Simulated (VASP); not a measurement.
Wanted: the native input for a VASP 6.6.1 run.

```yaml
Task: single point
Functional: r2SCAN
Potentials_or_basis: VASP PAW PBE potentials, release 64 (Al)
Cutoff: 550 eV
k_mesh: 9 × 9 × 3
Occupations: methfessel-paxton, width 0.15 eV
Spin: no spin polarisation
Dipole_correction: no
Further_INCAR_settings: ALGO = Normal; EDIFF = 1e-06; NBANDS = 14
```

Crystal: Al.

```
CELL_PARAMETERS angstrom
2.82708 0.00000 0.00000
-1.41354 2.44832 0.00000
0.00000 0.00000 9.18599
ATOMIC_POSITIONS crystal
Al 0.00000 0.00000 0.00000
Al 0.33333 0.66667 0.25000
Al 0.00000 0.00000 0.50000
Al 0.66667 0.33333 0.75000
```

This isn't the form of Al at room conditions, which is fcc.

The input as run:

POSCAR

```
Al
1.0
    2.8270800000      0.0000000000      0.0000000000
   -1.4135400000      2.4483200000      0.0000000000
    0.0000000000      0.0000000000      9.1859900000
Al
4
Direct
    0.0000000000      0.0000000000      0.0000000000
    0.3333333333      0.6666666667      0.2500000000
    0.0000000000      0.0000000000      0.5000000000
    0.6666666667      0.3333333333      0.7500000000
```

INCAR.step1

```
PREC = Accurate
ENCUT = 550
ISMEAR = 1
SIGMA = 0.15
LREAL = F
LASPH = T
NELM = 120
NBANDS = 14
GGA = PE
ALGO = Normal
EDIFF = 1E-5
LWAVE = T
LCHARG = F
GGA_COMPAT = F
```

INCAR.step2

```
PREC = Accurate
ENCUT = 550
EDIFF = 1E-6
ISMEAR = 1
SIGMA = 0.15
LREAL = F
LASPH = T
NELM = 120
ALGO = Normal
ISIF = 2
LWAVE = F
LCHARG = F
METAGGA = R2SCAN
LMIXTAU = T
NBANDS = 14
ISTART = 1
GGA_COMPAT = F
```

KPOINTS

```
regular mesh
0
Gamma
  9 9 3
```

Potentials or basis: VASP PAW PBE potentials, release 64 (Al).

Launch:

```sh
$ cat potpaw_PBE.64/Al/POTCAR > POTCAR
$ cp INCAR.step1 INCAR
$ mpirun -np 1 vasp_std > vasp.out
$ cp INCAR.step2 INCAR
$ mpirun -np 1 vasp_std > vasp.out
```

It gave:

```yaml
Pressure: -0.2 GPa
Band_gap_on_the_k_mesh: zero (bands 6 and 7 overlap by 5.70 eV)
```

Caveat: the PAW data sets were made with another functional, which shifts forces and pressure a little.

Run time: 82 s on 1 thread of Intel Xeon 8481C (shared host), peak memory 0.19 GiB.
